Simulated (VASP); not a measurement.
Input of a VASP 6.6.1 run:

Contents of INCAR:

```
ALGO = Normal
EDIFF = 1E-7
ENCUT = 520
ISIF = 2
ISMEAR = -1
LASPH = True
LCHARG = True
LELF = True
LREAL = False
LVHAR = True
LWAVE = False
NBANDS = 24
NELM = 80
PREC = Accurate
SIGMA = 0.08
```

Contents of KPOINTS:

```
k-points
0
Gamma
  5 5 5
```

The input POSCAR:

```
YHg2
1.0
    4.7710000000      0.0000000000      0.0000000000
   -2.3855000000      4.1318072015      0.0000000000
    0.0000000000      0.0000000000      3.5360000000
Y Hg
1 2
Direct
    0.0026429731      0.0012691783     -0.0453484163
    0.3298693165      0.6602077171      0.5259052602
    0.6774276371      0.3420353204      0.4821959842
```

Potentials or basis: VASP PAW LDA potentials, release 64 (Y_sv, Hg).

Run with:

```sh
$ cat potpaw_LDA.64/Y_sv/POTCAR potpaw_LDA.64/Hg/POTCAR > POTCAR
$ mpirun -np 1 vasp_std > vasp.out
```

Task: Predict the largest force.

Result: 0.601 eV/Å.

Task: Predict the pressure.

Result: -1.2 GPa.

Task: Estimate the band gap on the k mesh.

Result: Zero (an odd number of electrons rules out a gap without spin polarisation).

Forces on the atoms (eV/Å):
```
Y    0.013 -0.010  0.422
Hg   0.276  0.462 -0.267
Hg  -0.290 -0.452 -0.155
```

Caveat: spin-orbit coupling is left out, which moves the levels of the heavy elements.

Run time: the LDA single point behind this (3 atoms in its input) took 96 s of wall time on one MPI rank of Intel Xeon Platinum 8259CL (Skylake/Cascade Lake). The host was shared with other jobs, which can slow a run.
